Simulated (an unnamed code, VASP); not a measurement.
## YN in VASP and in the unnamed code

The input INCAR:

```
SYSTEM = YN
ALGO = Normal ; EDIFF = 1E-6
ENCUT = 600 ; GGA = PE
GGA_COMPAT = .False. ; ISIF = 2
ISMEAR = -1 ; LASPH = .True.
LCHARG = .True. ; LELF = .True.
LREAL = .False. ; LVHAR = .True.
LWAVE = .False. ; NBANDS = 15
NELM = 120 ; PREC = Accurate
SIGMA = 0.05
```

Contents of KPOINTS:

```
k-points
0
Gamma
  6 6 6
  0 0 0
```

The input POSCAR:

```
YN
1.0
    0.0000000000      2.6479930000      2.6479930000
    2.6479930000      0.0000000000      2.6479930000
    2.6479930000      2.6479930000      0.0000000000
Y N
1 1
Direct
    0.0000000000      0.0000000000      0.0000000000
    0.2500000000      0.2500000000      0.2500000000
```

The input input.yaml:

```yaml
crystal:
  lattice:
    - [0.0, 2.647993, 2.647993]
    - [2.647993, 0.0, 2.647993]
    - [2.647993, 2.647993, 0.0]
  atoms:
    - { symbol: "Y", position: [0.0, 0.0, 0.0] }
    - { symbol: "N", position: [0.25, 0.25, 0.25] }
kpoints:
  mp_grid: { grid: [6, 6, 6] }
scf:
  occupations: { method: fermi_dirac, width: 0.05 }
hamiltonian:
  xc: pbe
  pseudopotentials: { kind: all_electron, datasets: crystal }
output:
  forces: true
  stress: true
  eigenvalues: true
  elf: true
  volumetric_format: npy
```

Alike in both runs: task single point; functional PBE; k mesh 6 × 6 × 6; occupations fermi-dirac, width 0.05 eV; no spin polarisation.

|  | VASP | unnamed code |
| --- | --- | --- |
| version | VASP 6.6.1 | unnamed code |
| potentials or method | VASP PAW PBE potentials, release 64 (Y_sv, N), cutoff 600 eV | all-electron PAW datasets made for the crystal |

|  | VASP | unnamed code | unnamed code less VASP |
| --- | --- | --- | --- |
| gap on the k mesh at the Fermi level (eV) | 2.03 | 2.04 | +0.017 |
| least direct gap on the mesh (eV) | 2.23 | 2.23 | +0.002 |
| pressure (GPa) | -1.3 | -1.1 | +0.25 |

The unnamed code ran all-electron here, and VASP with PAW potentials.

Run times:

|  | VASP | unnamed code |
| --- | --- | --- |
| wall time | not given | 3 s |
| run on | 1 core | 1 thread |
| processor | Intel Xeon 6975P-C | Intel Xeon Platinum 8488C (Sapphire Rapids) |
| launch command | `mpirun -np 1 vasp_std > vasp.out` | `dft run input.yaml --threads 1 --pin off --max-ram 3072MiB --backend cpu --events-out ev --progress --plain --runs-dir out` |

Each time is that of a single run on a host shared with other jobs, which can slow it. A run may also have computed things that aren't shown. The unnamed code was a development build. These times show the scale of the cost.
